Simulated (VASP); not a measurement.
A run of VASP 6.6.1 is set up as follows.

File INCAR:

```
SYSTEM = Cr
ALGO = Normal
EDIFF = 1E-7
EDIFFG = -0.05
ENCUT = 500
GGA = PE
GGA_COMPAT = .False.
IBRION = 2
ISIF = 3
ISMEAR = 0
IVDW = 12
LASPH = .True.
LCHARG = .False.
LREAL = .False.
LWAVE = .False.
NELM = 120
NELMIN = 4
NSW = 100
PREC = Accurate
SIGMA = 0.1
```

File KPOINTS:

```
k-points
0
Gamma
  10 10 10
  0 0 0
```

The input POSCAR:

```
Cr
1.0
   -1.4419500000      1.4419500000      1.4419500000
    1.4419500000     -1.4419500000      1.4419500000
    1.4419500000      1.4419500000     -1.4419500000
Cr
1
Direct
    0.0000000000      0.0000000000      0.0000000000
```

Potentials or basis: VASP PAW PBE potentials, release 64 (Cr_pv).

Run with:

```bash
$ cat potpaw_PBE.64/Cr_pv/POTCAR > POTCAR
$ mpirun -np 1 vasp_std > vasp.out
```

Question: What does it give for the relaxed volume?

Answer: 11.26 Å³/atom.

Question: What does it give for the band gap on the k mesh?

Answer: Zero (band 6 reaches 13.86 eV, above the bottom of band 7 at 10.38 eV).

Question: What does it give for the dispersion energy per atom?

Answer: -0.509 eV.

Question: What does it give for the relaxed cell?

Answer: a = 2.445 Å, b = 2.445 Å, c = 2.445 Å, α = 109.47°, β = 109.47°, γ = 109.47°.

The path:
| step | energy change (eV) | largest force (eV/Å) | pressure (GPa) | volume (Å³) |
| --- | --- | --- | --- | --- |
| 1 | 0.0000 | 0.0000 | -15.76 | 11.99 |
| 2 | 0.0885 | 0.0000 | 38.45 | 10.06 |
| 3 | -0.0394 | 0.0000 | -0.60 | 11.26 |

Caveat: the run has no spin polarisation; pairwise dispersion overbinds metals, which lowers pressure and volume. Spin polarisation is off, so any magnetic state and its effect on volume and gap are missing.

The PBE+D3(BJ) cell relaxation behind this took 22 s of wall time on one MPI rank of Intel Xeon Platinum 8259CL (Skylake/Cascade Lake). The host was shared with other jobs, which can slow a run.
